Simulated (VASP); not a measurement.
# BaF3: single point with PBEsol

The system is BaF3.

```xyz
4
Lattice="4.5498 0.0000 0.0000 0.5895 4.5114 0.0000 -2.5696 -2.2557 3.0015" Properties=species:S:1:pos:R:3 pbc="T T T"
Ba    0.0000    0.0000    0.0000
F     2.2749    0.0000    1.5008
F     0.2948    2.2557    1.5008
F     2.5696    2.2557    0.0000
```

```
Program                : VASP 6.6.1
Task                   : single point
Functional             : PBEsol
Potentials or basis    : VASP PAW PBE potentials, release 64 (Ba_sv, F)
Cutoff                 : 600 eV
k mesh                 : 6 × 6 × 6
Occupations            : methfessel-paxton, width 0.1 eV
Spin                   : no spin polarisation
Dipole correction      : no
Further INCAR settings : ALGO = Normal; EDIFF = 1e-06; NBANDS = 24
```

The pressure is -2.2 GPa and the band gap on the k mesh is zero (an odd number of electrons rules out a gap without spin polarisation).

Levels at points of the mesh, in eV from the Fermi level:
| k point | band 13 | band 14 | band 15 | band 16 | band 17 | band 18 | band 19 | band 20 |
| --- | --- | --- | --- | --- | --- | --- | --- | --- |
| (0.00, 0.00, 0.00) | -1.18 | 0.10 | 0.14 | 0.14 | 8.57 | 8.76 | 9.68 | 10.20 |
| (0.50, 0.00, 0.00) | -0.53 | -0.35 | -0.25 | -0.12 | 9.53 | 9.94 | 10.61 | 11.39 |
| (0.50, 0.50, 0.00) | -0.50 | -0.39 | 0.04 | 0.09 | 9.01 | 9.13 | 10.64 | 11.87 |
| (0.50, 0.50, 0.50) | -0.61 | -0.61 | -0.17 | -0.17 | 8.18 | 8.56 | 10.62 | 11.41 |

It took 77 s on 1 thread of Intel Xeon 8481C, with other jobs on the host, peak memory 0.23 GiB.

Caveat: the PAW data sets were made with another functional, which shifts forces and pressure a little; spin-orbit coupling is left out, which moves the levels of the heavy elements; an odd number of electrons without spin polarisation forces a metal; a magnetic or distorted state may lie lower.
